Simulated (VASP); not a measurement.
Runs of VASP 6.6.1 on MnO (Manganosite). It takes space group Fm-3m (No. 225, cubic). The conventional cell has a = 4.446 Å, b = 4.446 Å, c = 4.446 Å, α = 90.00°, β = 90.00°, γ = 90.00°. Within 2.9 Å of Mn (site symmetry m-3m) lie 6 O at 2.22 Å. Within 2.9 Å of O (site symmetry m-3m) lie 6 Mn at 2.22 Å. 

```tsv
level	U	gap on the mesh (eV)	pressure (GPa)	moment (μB)
PBEsol+U	Mn d U = 3.0 eV	-	0.6	5.00
PBEsol+U	Mn d U = 1.5 eV	none	(a)	4.95
PBEsol+U	Mn d U = 6.0 eV	(b)	2.2	5.00
PBEsol+U	Mn d U = 4.5 eV	0.39	(c)	5.00
PBEsol	-	none	-7.1	4.74
```

Alike in all rows: task single point; potentials or basis VASP PAW PBE potentials, release 64 (Mn_pv, O); spin collinear, ferromagnetic start; cell as given; k mesh 5 × 5 × 5; cutoff (eV) 600; smearing gaussian 0.2 eV.

Task: Estimate the missing entries.

Result: (a) -1.4; (b) 0.67; (c) 1.4.

Caveats: all runs use coarse meshes; the PAW data sets were made with another functional, which shifts forces and pressure a little; a cell with one magnetic atom can't hold antiferromagnetic order, which such compounds often take; semilocal functionals often make such compounds metallic where correlation or magnetic order opens a gap, which also shifts bond lengths (some runs).

A k mesh can miss the band edges.

A gap of «none» marks levels without a gap at the run's occupations.

Wall-clock times with 2 atoms in the input: PBEsol+U single point (4 runs), 11 to 13 s each; PBEsol single point, 13 s. They ran on one MPI rank of AMD EPYC 7R13 (Zen 3). Launch command: `mpirun -np 1 vasp_std > vasp.out`. This isn't a like-for-like benchmark. The hosts were shared with other jobs.
